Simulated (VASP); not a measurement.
# MgI2 in VASP: relaxation of cell and atoms with r2SCAN

Aim: the relaxation of cell and atoms of MgI2 with r2SCAN.

Program: VASP 6.6.1. These are calculated values, not measurements. Logs are shortened: lines on timing, memory, paths and dates and some standing lists are left out, and cuts for length are marked.

### Step 1. The cell of the first run

The cell holds a slab with vacuum, 3 atoms: a = 4.099 Å, b = 4.099 Å, c = 30.908 Å, α = 90.00°, β = 90.00°, γ = 120.00°.

### Step 2. Relaxation of cell and atoms, r2SCAN

The input, POSCAR:

```
MgI2
1.0
    4.0993569042      0.0000000000      0.0000000000
   -2.0496784521      3.5501472182      0.0000000000
    0.0000000000      0.0000000000     30.9076676032
Mg I
1 2
Direct
    0.3333333333      0.6666666667      0.2911898793
    0.6666666667      0.3333333333      0.3510035956
    0.6666666667      0.3333333333      0.2313761630
```

The input, INCAR.step1:

```
SYSTEM = MgI2
PREC = Accurate
ENCUT = 600
ISMEAR = -1
SIGMA = 0.02
LREAL = .FALSE.
LASPH = .TRUE.
NELM = 100
LDIPOL = .TRUE.
IDIPOL = 3
DIPOL = 0.5 0.5 0.291
GGA = PE
ALGO = Normal
EDIFF = 1E-4
LWAVE = .TRUE.
LCHARG = .FALSE.
```

The input, INCAR.step2:

```
SYSTEM = MgI2
PREC = Accurate
ENCUT = 600
EDIFF = 1E-7
ISMEAR = -1
SIGMA = 0.02
LREAL = .FALSE.
LASPH = .TRUE.
NELM = 100
ALGO = Normal
ISIF = 3
LWAVE = .FALSE.
LCHARG = .FALSE.
LDIPOL = .TRUE.
IDIPOL = 3
DIPOL = 0.5 0.5 0.291
METAGGA = R2SCAN
LMIXTAU = .TRUE.
IBRION = 2
NSW = 80
EDIFFG = -0.005
ISTART = 1
```

The input, KPOINTS:

```
regular mesh
0
G
  6 6 1
  0 0 0
```

Potentials or basis: VASP PAW PBE potentials, release 64 (Mg, I).

The run is started by

```console
$ cat potpaw_PBE.64/Mg/POTCAR potpaw_PBE.64/I/POTCAR > POTCAR
$ cp INCAR.step1 INCAR
$ mpirun -np 1 vasp_std > vasp.out
$ cp INCAR.step2 INCAR
$ mpirun -np 1 vasp_std > vasp.out
```

OUTCAR:

```text
SYSTEM = MgI2
   PREC = Accurate
   ENCUT = 600
   EDIFF = 1E-7
   ISMEAR = -1
   LREAL = .FALSE.
   LASPH = .TRUE.
   NELM = 100
   ISIF = 3
   METAGGA = R2SCAN
   IBRION = 2
   NSW = 80
   EDIFFG = -0.005
   ISTART = 1

 ion  position               nearest neighbor table
   1  0.333  0.667  0.291-   2 3.00   3 3.00   2 3.00   3 3.00   2 3.00   3 3.00
   2  0.667  0.333  0.351-   1 3.00   1 3.00   1 3.00
   3  0.667  0.333  0.231-   1 3.00   1 3.00   1 3.00

  LATTYP: Found a hexagonal cell.
 ALAT       =     4.0993569042
 C/A-ratio  =     7.5396381251

  Lattice vectors:

 A1 = (   4.0993569042,   0.0000000000,   0.0000000000)
 A2 = (  -2.0496784521,   3.5501472182,   0.0000000000)
 A3 = (   0.0000000000,   0.0000000000,  30.9076676032)

Analysis of symmetry for initial positions (statically):
=====================================================================
 Subroutine PRICEL returns:
 Original cell was already a primitive cell.

 Routine SETGRP: Setting up the symmetry group for a
 hexagonal supercell.

 Subroutine GETGRP returns: Found 12 space group operations
 (whereof  6 operations were pure point group operations)
 out of a pool of 24 trial point group operations.

The static configuration has the point symmetry C_3v.
 The point group associated with its full space group is D_3h.

Analysis of symmetry for dynamics (positions and initial velocities):
=====================================================================
 Subroutine PRICEL returns:
 Original cell was already a primitive cell.

 Routine SETGRP: Setting up the symmetry group for a
 hexagonal supercell.

 Subroutine GETGRP returns: Found 12 space group operations
 (whereof  6 operations were pure point group operations)
 out of a pool of 24 trial point group operations.

The dynamic configuration has the point symmetry C_3v.
 The point group associated with its full space group is D_3h.

 Subroutine INISYM returns: Found 12 space group operations
 (whereof  6 operations are pure point group operations),
 and found     1 'primitive' translations

----------------------------------------------------------------------------------------

                                     Primitive cell

  volume of cell :     449.8092

  direct lattice vectors                    reciprocal lattice vectors
     4.099356904  0.000000000  0.000000000     0.243940702  0.140839230  0.000000000
    -2.049678452  3.550147218  0.000000000     0.000000000  0.281678460  0.000000000
     0.000000000  0.000000000 30.907667603     0.000000000  0.000000000  0.032354431

  length of vectors
     4.099356904  4.099356904 30.907667603     0.281678460  0.281678460  0.032354431

  position of ions in fractional coordinates (direct lattice)
     0.333333333  0.666666667  0.291189879
     0.666666667  0.333333333  0.351003596
     0.666666667  0.333333333  0.231376163

  ion indices of the primitive-cell ions
   primitive index   ion index
                 1           1
                 2           2
                 3           3

----------------------------------------------------------------------------------------

 KPOINTS: regular mesh

Automatic generation of k-mesh.
 Grid dimensions read from file:
 generate k-points for:    6    6    1

 Generating k-lattice:

  Cartesian coordinates                     Fractional coordinates (reciprocal lattice)
     0.040656784  0.023473205  0.000000000     0.166666667 -0.000000000  0.000000000
     0.000000000  0.046946410  0.000000000     0.000000000  0.166666667  0.000000000
     0.000000000  0.000000000  0.032354431     0.000000000  0.000000000  1.000000000

  Length of vectors
     0.046946410  0.046946410  0.032354431

  Shift w.r.t. Gamma in fractional coordinates (k-lattice)
     0.000000000  0.000000000  0.000000000

 Subroutine IBZKPT returns following result:
 ===========================================

 Found      7 irreducible k-points:

 Following reciprocal coordinates:
            Coordinates               Weight
  0.000000  0.000000  0.000000      1.000000
  0.166667  0.000000  0.000000      6.000000
  0.333333 -0.000000  0.000000      6.000000
  0.500000 -0.000000  0.000000      3.000000
  0.166667  0.166667  0.000000      6.000000
  0.333333  0.166667  0.000000     12.000000
  0.333333  0.333333  0.000000      2.000000
   k-points           NKPTS =      7   k-points in BZ     NKDIM =      7   number of bands    NBANDS=     12
   number of dos      NEDOS =    301   number of ions     NIONS =      3
   total plane-waves  NPLWV = 324000
   dimension x,y,z NGX =    36 NGY =   36 NGZ =  250
   dimension x,y,z NGXF=    72 NGYF=   72 NGZF=  500
   ions per type =               1   2
   NGX,Y,Z   is equivalent  to a cutoff of  14.60, 14.60, 13.45 a.u.
   NGXF,Y,Z  is equivalent  to a cutoff of  29.20, 29.20, 26.89 a.u.
 SYSTEM =  MgI2
   PREC   = accura    normal or accurate (medium, high low for compatibility)
   ISTART =      1    job   : 0-new  1-cont  2-samecut
   ICHARG =      0    charge: 1-file 2-atom 10-const
   ISPIN  =      1    spin polarized calculation?
   LNONCOLLINEAR =      F non collinear calculations
   LSORBIT =      F    spin-orbit coupling
   LASPH  =      T    aspherical Exc in radial PAW
   ENCUT  =  600.0 eV  44.10 Ry    6.64 a.u.   8.19  8.19 61.73*2*pi/ulx,y,z
   NELM   =    100;   NELMIN=  2; NELMDL=  0     # of ELM steps
   EDIFF  = 0.1E-06   stopping-criterion for ELM
   LREAL  =      F    real-space projection
   EDIFFG = -.5E-02   stopping-criterion for IOM
   NSW    =     80    number of steps for IOM
   IBRION =      2    ionic relax: 0-MD 1-quasi-New 2-CG
   NFREE  =      1    steps in history (QN), initial steepest desc. (CG)
   ISIF   =      3    stress and relaxation
   ISYM   =      2    0-nonsym 1-usesym 2-fastsym
   POTIM  = 0.5000    time-step for ionic-motion
   TEBEG  =    0.0;   TEEND  =   0.0 temperature during run
   PSTRESS=    0.0 pullay stress
   NELECT =      16.0000    total number of electrons
   NUPDOWN=      -1.0000    fix difference up-down
   EMIN   =  10.00;   EMAX   =-10.00  energy-range for DOS
   EFERMI =   0.00;   METHOD = LEGACY
   ISMEAR =    -1;   SIGMA  =   0.02  broadening in eV -4-tet -1-fermi 0-gaus
   EFERMI_NEDOS =   21; number of points for ismear=-14 and -15
   IALGO  =     38    algorithm
   IMIX   =      4    mixing-type and parameters
     AMIX     =   0.40;   BMIX     =  1.00
     AMIX_MAG =   1.60;   BMIX_MAG =  1.00
  volume/ion in A,a.u.               =     149.94      1011.82
  Fermi-wavevector in a.u.,A,eV,Ry     =   0.538400  1.017429  3.943989  0.289875
  Thomas-Fermi vector in A             =   1.564612
   LORBIT       =      0    0 simple, 1 ext, 2 COOP (PROOUT), +10 PAW based schemes
   METAGGA = R2SCAN    functional components
   LHFCALC =     F    Hartree Fock is set to
   AEXX    =    0.0000 exact exchange contribution
   IVDW    =     0    specifies the selected vdW correction
   LEPSILON=     F    determine dielectric tensor
   LRPA    =     F    only Hartree local field effects (RPA)
 conjugate gradient relaxation of ions
 non-spin polarized calculation
  energy-cutoff  :      600.00
  volume of cell :      449.81
 maximum number of plane-waves:     15045
 NGX is ok and might be reduce to    36
   NGX = 17   NGY = 17   NGZ =123

--------------------------------------- Ionic step        1  -------------------------------------------

 number of electron      16.0000000 magnetization

 Free energy of the ion-electron system (eV)
  ---------------------------------------------------
  ext. energy  EPLUGINS =         0.00000000
  ---------------------------------------------------
  free energy    TOTEN  =       -56.36169313 eV

  energy without entropy =      -56.36169313  energy(sigma->0) =      -56.36169313

------------------------ aborting loop because EDIFF is reached ----------------------------------------

  FORCE on cell =-STRESS in cart. coord.  units (eV):
  Direction    XX          YY          ZZ          XY          YZ          ZX
  --------------------------------------------------------------------------------------
  -------------------------------------------------------------------------------------
  Total       -0.2724450     -0.2724450     -0.3210650      0.0000000      0.0000000      0.0000000
  in kB       -0.9704229     -0.9704229     -1.1436029      0.0000000      0.0000000      0.0000000
  external PRESSURE =      -1.0281496 kB  Pullay stress =       0.0000000 kB

 VOLUME and BASIS-vectors are now :
 -----------------------------------------------------------------------------
  energy-cutoff  :      600.00
  volume of cell :      449.81
      direct lattice vectors                 reciprocal lattice vectors
     4.099356904  0.000000000  0.000000000     0.243940702  0.140839230  0.000000000
    -2.049678452  3.550147218  0.000000000     0.000000000  0.281678460  0.000000000
     0.000000000  0.000000000 30.907667603     0.000000000  0.000000000  0.032354431
[... 122 lines left out ...]
  FREE ENERGIE OF THE ION-ELECTRON SYSTEM (eV)
  ---------------------------------------------------
  free  energy   TOTEN  =       -56.3638969625 eV

  energy  without entropy=      -56.3638969625  energy(sigma->0) =      -56.36389696

 dipolmoment           0.000000      0.000000      0.000000 electrons x Angstroem

--------------------------------------- Ionic step        5  -------------------------------------------

 number of electron      15.9999999 magnetization

 dipolmoment          -0.000000     -0.000000     -0.000000 electrons x Angstroem

 Free energy of the ion-electron system (eV)
  ---------------------------------------------------
  ext. energy  EPLUGINS =         0.00000000
  ---------------------------------------------------
  free energy    TOTEN  =       -56.36389014 eV

  energy without entropy =      -56.36389014  energy(sigma->0) =      -56.36389014

 E-fermi :  -3.9565     XC(G=0):  -2.1770

 val. band max:       -4.3952123784   @ k =   0.0000   0.0000   0.0000
 cond. band min:      -0.8687700851   @ k =   0.5000  -0.0000   0.0000
 fundamental gap:      3.5264422933
 Fermi energy:        -3.9564960186

 k-point     1 :       0.0000    0.0000    0.0000
  band No.  band energies     occupation
      1     -16.9639      2.00000
      2     -16.4543      2.00000
      3      -8.0316      2.00000
      4      -5.5132      2.00000
      5      -4.8807      2.00000
      6      -4.8807      2.00000
      7      -4.3952      2.00000
      8      -4.3952      2.00000
      9      -0.6189      0.00000
     10       1.5543      0.00000
     11       1.8535      0.00000
     12       2.1635      0.00000

 k-point     2 :       0.1667    0.0000    0.0000
  band No.  band energies     occupation
      1     -16.8264      2.00000
      2     -16.3316      2.00000
      3      -7.8681      2.00000
      4      -5.9534      2.00000
      5      -5.4411      2.00000
      6      -5.2577      2.00000
      7      -5.1118      2.00000
      8      -4.5978      2.00000
      9       0.0240      0.00000
     10       1.5743      0.00000
     11       2.1332      0.00000
     12       2.2121      0.00000
[... 61 lines left out ...]
 k-point     7 :       0.3333    0.3333    0.0000
  band No.  band energies     occupation
      1     -16.2660      2.00000
      2     -15.8400      2.00000
      3      -7.7110      2.00000
      4      -7.2599      2.00000
      5      -6.8730      2.00000
      6      -6.7835      2.00000
      7      -6.4783      2.00000
      8      -4.7587      2.00000
      9      -0.2138      0.00000
     10       0.1340      0.00000
     11       3.5193      0.00000
     12       3.8581      0.00000

------------------------ aborting loop because EDIFF is reached ----------------------------------------

 vacuum level on the upper side and lower side of the slab       (xc-potential included)        -0.015        -0.018

  FORCE on cell =-STRESS in cart. coord.  units (eV):
  Direction    XX          YY          ZZ          XY          YZ          ZX
  --------------------------------------------------------------------------------------
  -------------------------------------------------------------------------------------
  Total       -0.0024922     -0.0024922      0.0026085      0.0000000      0.0000000      0.0000000
  in kB       -0.0089972     -0.0089972      0.0094172      0.0000000      0.0000000      0.0000000
  external PRESSURE =      -0.0028591 kB  Pullay stress =       0.0000000 kB

 VOLUME and BASIS-vectors are now :
 -----------------------------------------------------------------------------
  energy-cutoff  :      600.00
  volume of cell :      443.80
      direct lattice vectors                 reciprocal lattice vectors
     4.079936340  0.000000000  0.000000000     0.245101864  0.141509627 -0.000000000
    -2.039968170  3.533328516  0.000000000     0.000000000  0.283019254 -0.000000000
     0.000000000  0.000000000 30.785428105     0.000000000  0.000000000  0.032482901

 POSITION                                       TOTAL-FORCE (eV/Angst)
 -----------------------------------------------------------------------------------
     -0.00000      2.35555      8.96441        -0.000000      0.000000      0.000000
      2.03997      1.17778     10.80293         0.000000      0.000000      0.003796
      2.03997      1.17778      7.12588         0.000000     -0.000000     -0.003796
 -----------------------------------------------------------------------------------
    total drift:                               -0.000000      0.000000      0.000027

  FREE ENERGIE OF THE ION-ELECTRON SYSTEM (eV)
  ---------------------------------------------------
  free  energy   TOTEN  =       -56.3638901425 eV

  energy  without entropy=      -56.3638901424  energy(sigma->0) =      -56.36389014

 reached required accuracy - stopping structural energy minimisation

 vacuum level on the upper side and lower side of the slab         2.015         2.014
```

Run time: 35 min. Hardware: 1 thread of Oxide Virtual Turin-like, shared host; peak memory 0.86 GiB.

What came out:

```
Free energy                            : -56.3639 eV
Relaxed cell                           : a = 4.080 Å, b = 4.080 Å, c = 30.785 Å, α = 90.00°, β = 90.00°, γ = 120.00°
Space group after relaxing (to 0.05 Å) : P-6m2 (No. 187)
Energy gained by relaxing              : 0.7 meV/atom
Ionic steps                            : 5
Largest force after relaxing           : 0.004 eV/Å
Band gap on the k mesh                 : 3.53 eV, indirect (least direct gap 3.78 eV)
```

Forces in eV/Å, atoms in the order of the input:
```
Mg   0.000  0.000  0.000
I    0.000  0.000  0.004
I    0.000  0.000 -0.004
```

Step by step:
```tsv
step	energy change (eV)	largest force (eV/Å)	pressure (GPa)	volume (Å³)
1	0.0000	0.0836	-0.10	449.81
2	-0.0021	0.0276	0.01	443.57
3	-0.0021	0.0153	0.00	444.24
4	-0.0022	0.0051	0.00	443.85
5	-0.0022	0.0038	0.00	443.80
```

Final structure:
```
Mg I
1.0
     4.07994    0.00000    0.00000
    -2.03997    3.53333    0.00000
     0.00000    0.00000   30.78543
Mg I
1 2
Direct
  0.33333 0.66667 0.29119
  0.66667 0.33333 0.35091
  0.66667 0.33333 0.23147
```

Levels at points of the mesh, in eV from the valence-band top:
| k point | band 4 | band 5 | band 6 | band 7 | band 8 | band 9 | band 10 | band 11 | band 12 |
| --- | --- | --- | --- | --- | --- | --- | --- | --- | --- |
| (0.00, 0.00, 0.00) | -1.12 | -0.49 | -0.49 | 0.00 | 0.00 | 3.78 | 5.95 | 6.25 | 6.56 |
| (0.50, 0.00, 0.00) | -2.94 | -2.63 | -1.29 | -0.72 | -0.46 | 3.53 | 4.25 | 6.08 | 7.42 |

Caveat: the PAW data sets were made with another functional, which shifts forces and pressure a little; spin-orbit coupling is left out, which moves the levels of the heavy elements.
